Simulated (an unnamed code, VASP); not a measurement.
# One calculation of Si2C3, two programs

File INCAR:

```
  PREC = Accurate
  ENCUT = 600
  EDIFF = 1E-7
  ISMEAR = 0
  SIGMA = 0.1
  LREAL = False
  LASPH = True
  NELM = 80
  ALGO = Normal
  ISIF = 3
  LWAVE = False
  LCHARG = False
  GGA = PE
  IBRION = 2
  NSW = 90
  EDIFFG = -0.04
```

The input KPOINTS:

```
Automatic mesh
0
Gamma
  6 6 6
```

The input POSCAR:

```
Si2C3
1.0
    4.2535698200     -1.9022542500      0.0000000000
    4.2535698200      1.9022542500      0.0000000000
   -4.2535698200      0.0000000000      4.2535698200
Si C
2 3
Direct
    0.2000000000      0.2000000000      0.6000000000
    0.8000000000      0.8000000000      0.4000000000
    0.0000000000      0.0000000000      0.0000000000
    0.4000000000      0.4000000000      0.2000000000
    0.6000000000      0.6000000000      0.8000000000
```

Input for the unnamed code:

```yaml
crystal:
  lattice:
    - [4.25356982, -1.90225425, 0.0]
    - [4.25356982, 1.90225425, 0.0]
    - [-4.25356982, 0.0, 4.25356982]
  atoms:
    - { symbol: Si, position: [0.2, 0.2, 0.6] }
    - { symbol: Si, position: [0.8, 0.8, 0.4] }
    - { symbol: C, position: [0.0, 0.0, 0.0] }
    - { symbol: C, position: [0.4, 0.4, 0.2] }
    - { symbol: C, position: [0.6, 0.6, 0.8] }
basis:
  ecutwfc: 420
kpoints:
  mp_grid: { grid: [6, 6, 6] }
hamiltonian:
  xc: pbe
scf:
  occupations: { method: gaussian, width: 0.1 }
  lower_state_search: "off"
output:
  forces: true
  stress: true
  eigenvalues: true
relax:
  adjacent_minimum: "off"
  f_tol: 0.04
  max_steps: 70
  cell: { stress_tol: 0.4 }
```

Alike in both runs: task relaxation of cell and atoms; functional PBE; k mesh 6 × 6 × 6; occupations gaussian, width 0.1 eV; no spin polarisation.

|  | VASP | unnamed code |
| --- | --- | --- |
| version | VASP 6.6.1 | unnamed code |
| potentials or method | VASP PAW PBE potentials, release 64 (Si, C) | scalar-relativistic, plane waves, PAW |
| plane-wave cutoff (eV) | 600 | 420 |
| valence electrons in the cell | 20 | 20 |

The unnamed code gave:

| Item | Value |
| --- | --- |
| gap on the k mesh at the Fermi level, each at its own relaxed structure (eV) | none |
| relaxed volume (Å³/atom) | 8.67 |
| relaxed length of the cell vector where the two differ most in proportion (Å) | 6.221 |

Question: Which values does VASP return?

Answer: gap on the k mesh at the Fermi level, each at its own relaxed structure (eV): none; relaxed volume (Å³/atom): 10.11; relaxed length of the cell vector where the two differ most in proportion (Å): 6.726.

A gap of «none» marks a metal or a gap that the smearing closes. One of these differences is far larger than is usual between the two programs; its cause wasn't traced.

Noted on VASP's run: the volume moved by over 15 %.

How long it took:

- unnamed code: 183 s of wall time on 1 thread of an Intel Xeon at 2.7 GHz, started by `dft run input.yaml --threads 1 --pin off --max-ram 2560MiB --backend cpu --events-out ev --progress --plain --runs-dir out`.

Each time is that of a single run on a host shared with other jobs, which can slow it. The unnamed code's time covers its whole relaxation, of 31 steps. The unnamed code was a development build.
